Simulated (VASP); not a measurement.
# Cd (P6_3/mmc) in VASP: notebook

Runs on Cd. Level: LDA. Tasks: single point.

Everything below comes from runs of VASP 6.6.1. Logs are shortened: lines on timing, memory, paths and dates and some standing lists are left out, and cuts for length are marked.

### 1 The cell of the first run

Symmetry: P6_3/mmc, No. 194, hexagonal system. The conventional cell has a = 2.882 Å, b = 2.882 Å, c = 5.638 Å, α = 90.00°, β = 90.00°, γ = 120.00°. Cd (site symmetry -6m2) has 12 Cd at 2.88 to 3.27 Å within 3.8 Å.

### 2 Single point, LDA

Input file INCAR:

```
ALGO = Normal ; EDIFF = 1E-6
ENCUT = 630 ; GGA_COMPAT = F
ISIF = 2 ; ISMEAR = -1
LASPH = T ; LCHARG = F
LREAL = F ; LWAVE = F
NBANDS = 27 ; NELM = 120
PREC = Accurate ; SIGMA = 0.1
```

Input file KPOINTS:

```
k-points
0
Gamma
  18 18 8
```

Input file POSCAR:

```
Cd
1.0
    2.8818641727      0.0000000000      0.0000000000
   -1.4409320863      2.4957675838      0.0000000000
    0.0000000000      0.0000000000      5.6383707528
Cd
2
Direct
    0.3333333333      0.6666666667      0.2500000000
    0.6666666667      0.3333333333      0.7500000000
```

Potentials or basis: VASP PAW LDA potentials, release 64 (Cd_sv_GW).

Run with:

```console
$ cat potpaw_LDA.64/Cd_sv_GW/POTCAR > POTCAR
$ mpirun -np 1 vasp_std > vasp.out
```

OUTCAR:

```text
EDIFF = 1E-6
   ENCUT = 630
   ISIF = 2
   ISMEAR = -1
   LASPH = T
   LREAL = F
   NELM = 120
   PREC = Accurate

 ion  position               nearest neighbor table
   1  0.333  0.667  0.250-
   2  0.667  0.333  0.750-

  LATTYP: Found a hexagonal cell.
 ALAT       =     2.8818641727
 C/A-ratio  =     1.9565012141

  Lattice vectors:

 A1 = (   2.8818641727,   0.0000000000,   0.0000000000)
 A2 = (  -1.4409320863,   2.4957675838,   0.0000000000)
 A3 = (   0.0000000000,   0.0000000000,   5.6383707528)

Analysis of symmetry for initial positions (statically):
=====================================================================
 Subroutine PRICEL returns:
 Original cell was already a primitive cell.

 Routine SETGRP: Setting up the symmetry group for a
 hexagonal supercell.

 Subroutine GETGRP returns: Found 24 space group operations
 (whereof 12 operations were pure point group operations)
 out of a pool of 24 trial point group operations.

The static configuration has the point symmetry D_3d.
 The point group associated with its full space group is D_6h.

Analysis of symmetry for dynamics (positions and initial velocities):
=====================================================================
 Subroutine PRICEL returns:
 Original cell was already a primitive cell.

 Routine SETGRP: Setting up the symmetry group for a
 hexagonal supercell.

 Subroutine GETGRP returns: Found 24 space group operations
 (whereof 12 operations were pure point group operations)
 out of a pool of 24 trial point group operations.

The dynamic configuration has the point symmetry D_3d.
 The point group associated with its full space group is D_6h.

 Subroutine INISYM returns: Found 24 space group operations
 (whereof 12 operations are pure point group operations),
 and found     1 'primitive' translations

----------------------------------------------------------------------------------------

                                     Primitive cell

  volume of cell :      40.5538

  direct lattice vectors                    reciprocal lattice vectors
     2.881864173  0.000000000  0.000000000     0.346997617  0.200339167  0.000000000
    -1.440932086  2.495767584  0.000000000     0.000000000  0.400678335  0.000000000
     0.000000000  0.000000000  5.638370753     0.000000000  0.000000000  0.177356198

  length of vectors
     2.881864173  2.881864173  5.638370753     0.400678335  0.400678335  0.177356198

  position of ions in fractional coordinates (direct lattice)
     0.333333333  0.666666667  0.250000000
     0.666666667  0.333333333  0.750000000

  ion indices of the primitive-cell ions
   primitive index   ion index
                 1           1
                 2           2

----------------------------------------------------------------------------------------

 KPOINTS: k-points

Automatic generation of k-mesh.
 Grid dimensions read from file:
 generate k-points for:   18   18    8

 Generating k-lattice:

  Cartesian coordinates                     Fractional coordinates (reciprocal lattice)
     0.019277645  0.011129954  0.000000000     0.055555556 -0.000000000  0.000000000
     0.000000000  0.022259907  0.000000000     0.000000000  0.055555556  0.000000000
     0.000000000  0.000000000  0.022169525     0.000000000  0.000000000  0.125000000

  Length of vectors
     0.022259907  0.022259907  0.022169525

  Shift w.r.t. Gamma in fractional coordinates (k-lattice)
     0.000000000  0.000000000  0.000000000

 Subroutine IBZKPT returns following result:
 ===========================================

 Found    185 irreducible k-points:

 Following reciprocal coordinates:
            Coordinates               Weight
  0.000000  0.000000  0.000000      1.000000
  0.055556 -0.000000  0.000000      6.000000
  0.111111 -0.000000  0.000000      6.000000
  0.166667  0.000000  0.000000      6.000000
  0.222222  0.000000  0.000000      6.000000
  0.277778  0.000000  0.000000      6.000000
[... 16 lines left out ...]
  0.333333  0.111111  0.000000     12.000000
  0.388889  0.111111  0.000000     12.000000
 [... further k-points ...]
   k-points           NKPTS =    185   k-points in BZ     NKDIM =    185   number of bands    NBANDS=     27
   number of dos      NEDOS =    301   number of ions     NIONS =      2
   total plane-waves  NPLWV =  27648
   dimension x,y,z NGX =    24 NGY =   24 NGZ =   48
   dimension x,y,z NGXF=    48 NGYF=   48 NGZF=   96
   ions per type =               2
   NGX,Y,Z   is equivalent  to a cutoff of  13.84, 13.84, 14.15 a.u.
   NGXF,Y,Z  is equivalent  to a cutoff of  27.69, 27.69, 28.31 a.u.
 SYSTEM =  unknown system
   PREC   = accura    normal or accurate (medium, high low for compatibility)
   ISTART =      0    job   : 0-new  1-cont  2-samecut
   ICHARG =      2    charge: 1-file 2-atom 10-const
   ISPIN  =      1    spin polarized calculation?
   LNONCOLLINEAR =      F non collinear calculations
   LSORBIT =      F    spin-orbit coupling
   LASPH  =      T    aspherical Exc in radial PAW
   ENCUT  =  630.0 eV  46.30 Ry    6.80 a.u.   5.90  5.90 11.54*2*pi/ulx,y,z
   NELM   =    120;   NELMIN=  2; NELMDL= -5     # of ELM steps
   EDIFF  = 0.1E-05   stopping-criterion for ELM
   LREAL  =      F    real-space projection
   EDIFFG = 0.1E-04   stopping-criterion for IOM
   NSW    =      0    number of steps for IOM
   IBRION =     -1    ionic relax: 0-MD 1-quasi-New 2-CG
   NFREE  =      0    steps in history (QN), initial steepest desc. (CG)
   ISIF   =      2    stress and relaxation
   ISYM   =      2    0-nonsym 1-usesym 2-fastsym
   POTIM  = 0.5000    time-step for ionic-motion
   TEBEG  =    0.0;   TEEND  =   0.0 temperature during run
   PSTRESS=    0.0 pullay stress
   NELECT =      40.0000    total number of electrons
   NUPDOWN=      -1.0000    fix difference up-down
   EMIN   =  10.00;   EMAX   =-10.00  energy-range for DOS
   EFERMI =   0.00;   METHOD = LEGACY
   ISMEAR =    -1;   SIGMA  =   0.10  broadening in eV -4-tet -1-fermi 0-gaus
   EFERMI_NEDOS =   21; number of points for ismear=-14 and -15
   IALGO  =     38    algorithm
   IMIX   =      4    mixing-type and parameters
     AMIX     =   0.40;   BMIX     =  1.00
     AMIX_MAG =   1.60;   BMIX_MAG =  1.00
  volume/ion in A,a.u.               =      20.28       136.84
  Fermi-wavevector in a.u.,A,eV,Ry     =   1.629613  3.079521 36.132143  2.655638
  Thomas-Fermi vector in A             =   2.722050
   LORBIT       =      0    0 simple, 1 ext, 2 COOP (PROOUT), +10 PAW based schemes
   GGA     = CA    functional components
   LHFCALC =     F    Hartree Fock is set to
   AEXX    =    0.0000 exact exchange contribution
   IVDW    =     0    specifies the selected vdW correction
   LEPSILON=     F    determine dielectric tensor
   LRPA    =     F    only Hartree local field effects (RPA)
 non-spin polarized calculation
  energy-cutoff  :      630.00
  volume of cell :       40.55
 maximum number of plane-waves:      1477
 NGX is ok and might be reduce to    24

 number of electron      40.0000021 magnetization

 Free energy of the ion-electron system (eV)
  ---------------------------------------------------
  ext. energy  EPLUGINS =         0.00000000
  ---------------------------------------------------
  free energy    TOTEN  =        -3.07128463 eV

  energy without entropy =       -3.05888741  energy(sigma->0) =       -3.06508602

 E-fermi :   6.8490     XC(G=0): -12.0171

 val. band max:        6.7911662486   @ k =   0.0556   0.0556   0.2500
 cond. band min:       6.8764843263   @ k =   0.1111  -0.0000   0.2500
 fundamental gap:      0.0853180776
 Fermi energy:         6.8490241523

 k-point     1 :       0.0000    0.0000    0.0000
  band No.  band energies     occupation
      1     -95.7299      2.00000
      2     -95.7286      2.00000
      3     -57.1055      2.00000
      4     -57.0834      2.00000
      5     -57.0572      2.00000
      6     -57.0572      2.00000
[... 19 lines left out ...]
     26      22.7452      0.00000
     27      22.7458      0.00000

 k-point     2 :       0.0556   -0.0000    0.0000
  band No.  band energies     occupation
      1     -95.7297      2.00000
      2     -95.7284      2.00000
      3     -57.1050      2.00000
      4     -57.0832      2.00000
      5     -57.0595      2.00000
      6     -57.0578      2.00000
[... 19 lines left out ...]
     26      22.0259      0.00000
     27      22.8083      0.00000

 k-point     3 :       0.1111   -0.0000    0.0000
  band No.  band energies     occupation
      1     -95.7290      2.00000
      2     -95.7278      2.00000
      3     -57.1037      2.00000
      4     -57.0829      2.00000
      5     -57.0666      2.00000
      6     -57.0646      2.00000
[... 19 lines left out ...]
     26      21.5008      0.00000
     27      23.0073      0.00000

 k-point     4 :       0.1667    0.0000    0.0000
  band No.  band energies     occupation
      1     -95.7280      2.00000
      2     -95.7269      2.00000
      3     -57.1019      2.00000
      4     -57.0824      2.00000
      5     -57.0774      2.00000
      6     -57.0754      2.00000
[... 19 lines left out ...]
     26      21.2353      0.00000
     27      21.2802      0.00000

 k-point     5 :       0.2222    0.0000    0.0000
  band No.  band energies     occupation
      1     -95.7268      2.00000
      2     -95.7258      2.00000
      3     -57.0994      2.00000
      4     -57.0907      2.00000
      5     -57.0887      2.00000
      6     -57.0819      2.00000
[... 19 lines left out ...]
     26      19.6619      0.00000
     27      21.0126      0.00000

 k-point     6 :       0.2778    0.0000    0.0000
  band No.  band energies     occupation
      1     -95.7255      2.00000
      2     -95.7246      2.00000
      3     -57.1049      2.00000
      4     -57.1028      2.00000
      5     -57.0968      2.00000
      6     -57.0815      2.00000
[... 444 lines left out ...]
      1     -95.7251      2.00000
      2     -95.7243      2.00000
      3     -57.1062      2.00000
      4     -57.1048      2.00000
      5     -57.0959      2.00000
      6     -57.0814      2.00000
[... 19 lines left out ...]
     26      19.7193      0.00000
     27      19.7686      0.00000

 k-point    22 :       0.2778    0.1111    0.0000
  band No.  band energies     occupation
      1     -95.7239      2.00000
      2     -95.7232      2.00000
      3     -57.1177      2.00000
      4     -57.1161      2.00000
      5     -57.0933      2.00000
      6     -57.0813      2.00000
[... 19 lines left out ...]
     26      19.1101      0.00000
     27      19.4629      0.00000

 k-point    23 :       0.3333    0.1111    0.0000
  band No.  band energies     occupation
      1     -95.7229      2.00000
      2     -95.7224      2.00000
      3     -57.1272      2.00000
      4     -57.1252      2.00000
      5     -57.0909      2.00000
      6     -57.0815      2.00000
[... 19 lines left out ...]
     26      18.5841      0.00000
     27      19.1202      0.00000

 k-point    24 :       0.3889    0.1111    0.0000
  band No.  band energies     occupation
      1     -95.7223      2.00000
      2     -95.7219      2.00000
      3     -57.1334      2.00000
      4     -57.1312      2.00000
      5     -57.0891      2.00000
      6     -57.0838      2.00000
[... 19 lines left out ...]
     26      18.2440      0.00000
     27      18.9085      0.00000

 [... further k-points ...]

------------------------ aborting loop because EDIFF is reached ----------------------------------------

  FORCE on cell =-STRESS in cart. coord.  units (eV):
  Direction    XX          YY          ZZ          XY          YZ          ZX
  --------------------------------------------------------------------------------------
  -------------------------------------------------------------------------------------
  Total        0.1450059      0.1450059     -0.3190570      0.0000000      0.0000000     -0.0000000
  in kB        5.7288176      5.7288176    -12.6051370      0.0000000      0.0000000     -0.0000000
  external PRESSURE =      -0.3825006 kB  Pullay stress =       0.0000000 kB

 VOLUME and BASIS-vectors are now :
 -----------------------------------------------------------------------------
  energy-cutoff  :      630.00
  volume of cell :       40.55
      direct lattice vectors                 reciprocal lattice vectors
     2.881864173  0.000000000  0.000000000     0.346997617  0.200339167  0.000000000
    -1.440932086  2.495767584  0.000000000     0.000000000  0.400678335  0.000000000
     0.000000000  0.000000000  5.638370753     0.000000000  0.000000000  0.177356198

 POSITION                                       TOTAL-FORCE (eV/Angst)
 -----------------------------------------------------------------------------------
     -0.00000      1.66385      1.40959        -0.000000      0.000000      0.000000
      1.44093      0.83192      4.22878         0.000000     -0.000000     -0.000000
 -----------------------------------------------------------------------------------
    total drift:                               -0.000000      0.000000      0.000000

  FREE ENERGIE OF THE ION-ELECTRON SYSTEM (eV)
  ---------------------------------------------------
  free  energy   TOTEN  =        -3.0712846290 eV

  energy  without entropy=       -3.0588874132  energy(sigma->0) =       -3.06508602
```

Wall time 72 s (1 thread of Intel Xeon 6975P-C (Granite Rapids), shared host); peak memory 0.35 GiB.

Results:

| Property | Result |
| --- | --- |
| Free energy | -3.0713 eV |
| Pressure | 0.0 GPa |
| Band gap on the k mesh | zero (bands 20 and 21 overlap by 5.17 eV) |

### 3 Single point, LDA (21.09 Å³/atom)

This run uses another cell than the first one, of 21.09 Å³/atom.

Input file INCAR:

```
PREC = Accurate ; ENCUT = 630
EDIFF = 1E-6 ; ISMEAR = -1
SIGMA = 0.1 ; LREAL = F
LASPH = T ; NELM = 120
ALGO = Normal ; ISIF = 2
LWAVE = F ; LCHARG = T
LELF = T ; LVHAR = T
NBANDS = 27 ; GGA_COMPAT = F
```

Input file KPOINTS:

```
regular mesh
0
Gamma
  21 21 9
```

Input file POSCAR:

```
Cd
1.0
    2.9197877880      0.0000000000      0.0000000000
   -1.4598938940      2.5286103981      0.0000000000
    0.0000000000      0.0000000000      5.7125683469
Cd
2
Direct
    0.3333333333      0.6666666667      0.2500000000
    0.6666666667      0.3333333333      0.7500000000
```

Potentials or basis: VASP PAW LDA potentials, release 64 (Cd_sv_GW).

Run with:

```console
$ cat potpaw_LDA.64/Cd_sv_GW/POTCAR > POTCAR
$ mpirun -np 1 vasp_std > vasp.out
```

Run time: 2.6 min. Hardware: 1 thread of Intel Xeon Platinum 8488C (Sapphire Rapids), shared host; peak memory 0.43 GiB.

The run converged. Its results:

```yaml
Free_energy: -3.0591 eV
Pressure: -2.6 GPa
Band_gap_on_the_k_mesh: zero (bands 20 and 21 overlap by 4.80 eV)
```

Stress tensor (GPa, compression positive):
```
-2.53  0.00  0.00
 0.00 -2.53  0.00
 0.00  0.00 -2.75
```

Levels at points of the mesh, in eV from the Fermi level:
```tsv
k point	band 18	band 19	band 20	band 21	band 22	band 23
(0.00, 0.00, 0.00)	-8.39	-8.39	-3.40	-3.22	9.53	14.17
```

The gap in the log of VASP goes by the Fermi energy; the results here count the filled bands.